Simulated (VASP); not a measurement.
SiSnSeS2, 10 atoms in the cell. Symmetry: P4/nmm, No. 129, tetragonal system. The conventional cell has a = 3.872 Å, b = 3.872 Å, c = 13.908 Å, α = 90.00°, β = 90.00°, γ = 90.00°. Si (site symmetry 4mm) has 5 S at 2.79 to 3.22 Å and 4 Se at 2.92 Å within 3.7 Å. Within 3.4 Å of Sn (site symmetry 4mm) lie 6 S at 2.54 to 3.24 Å. Within 3.6 Å of Se (site symmetry -4m2) lie 4 Se at 2.74 Å and 4 Si at 2.92 Å and 4 S at 3.33 Å. S (site symmetry 4mm) has 5 Sn at 2.74 to 3.24 Å and 1 Si at 3.22 Å within 3.6 Å. Within 3.4 Å of S (site symmetry 4mm) lie 1 Sn at 2.54 Å and 4 Si at 2.79 Å and 4 Se at 3.33 Å. The cell was generated, and may not be a known phase.

* Program: VASP 6.6.1
* Task: single point
* Functional: PBE
* Potentials or basis: VASP PAW PBE potentials, release 64 (Si, Sn_d, Se, S)
* Cutoff: 500 eV
* k mesh: 3 × 3 × 1
* Occupations: gaussian, width 0.15 eV
* Spin: no spin polarisation
* Dipole correction: no
* Further INCAR settings: ALGO = Normal; EDIFF = 1e-06; NBANDS = 47

Potentials or basis: VASP PAW PBE potentials, release 64 (Si, Sn_d, Se, S).

Launch:

```sh
$ cat potpaw_PBE.64/Si/POTCAR potpaw_PBE.64/Sn_d/POTCAR potpaw_PBE.64/Se/POTCAR potpaw_PBE.64/S/POTCAR > POTCAR
$ mpirun -np 1 vasp_std > vasp.out
```

Hardware: 1 thread of Intel Xeon 8259CL (shared host).

Question: How long does it take, and how much memory?

Answer: Wall time 49 s on 1 thread of Intel Xeon 8259CL, with other jobs on the host, peak memory 0.28 GiB. Counts: scf iterations 16, k points 3.
